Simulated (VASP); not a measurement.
Set up this calculation in VASP 6.6.1, as the native input.

| Item | Value |
| --- | --- |
| Task | single point |
| Functional | PBE |
| Potentials or basis | VASP PAW PBE potentials, release 64 (Ba_sv, F) |
| Cutoff | 600 eV |
| k mesh | 8 × 8 × 8 |
| Occupations | fermi-dirac, width 0.02 eV |
| Spin | no spin polarisation |
| Dipole correction | no |
| Further INCAR settings | ALGO = Normal; EDIFF = 1e-06; NBANDS = 19 |

The structure of BaF2 lies in POSCAR:

```
BaF2
1.0
    0.0000000000      3.1281354095      3.1281354095
    3.1281354095      0.0000000000      3.1281354095
    3.1281354095      3.1281354095      0.0000000000
Ba F
1 2
Direct
    0.0000000000      0.0000000000      0.0000000000
    0.2500000000      0.2500000000      0.2500000000
    0.7500000000      0.7500000000      0.7500000000
```

This cell differs from its parent crystal: strain +1.0%.

One way to write it, as run:

INCAR

```
SYSTEM = BaF2
PREC = Accurate
ENCUT = 600
EDIFF = 1E-6
ISMEAR = -1
SIGMA = 0.02
LREAL = .False.
LASPH = .True.
NELM = 120
ALGO = Normal
ISIF = 2
LWAVE = .False.
LCHARG = .False.
GGA = PE
NBANDS = 19
GGA_COMPAT = .False.
```

KPOINTS

```
regular mesh
0
Gamma
  8 8 8
  0 0 0
```

Potentials or basis: VASP PAW PBE potentials, release 64 (Ba_sv, F).

Run with:

```console
$ cat potpaw_PBE.64/Ba_sv/POTCAR potpaw_PBE.64/F/POTCAR > POTCAR
$ mpirun -np 1 vasp_std > vasp.out
```

Results of the run:

- Pressure: 0.6 GPa
- Band gap on the k mesh: 6.65 eV (least direct gap 6.71 eV)

Caveat: the cell differs from its parent crystal (strain +1.0%); spin-orbit coupling is left out, which moves the levels of the heavy elements.

Run time: 36 s on 1 thread of Intel(R) Xeon(R) 6975P-C (Granite Rapids), with other jobs on the host, peak memory 0.21 GiB.
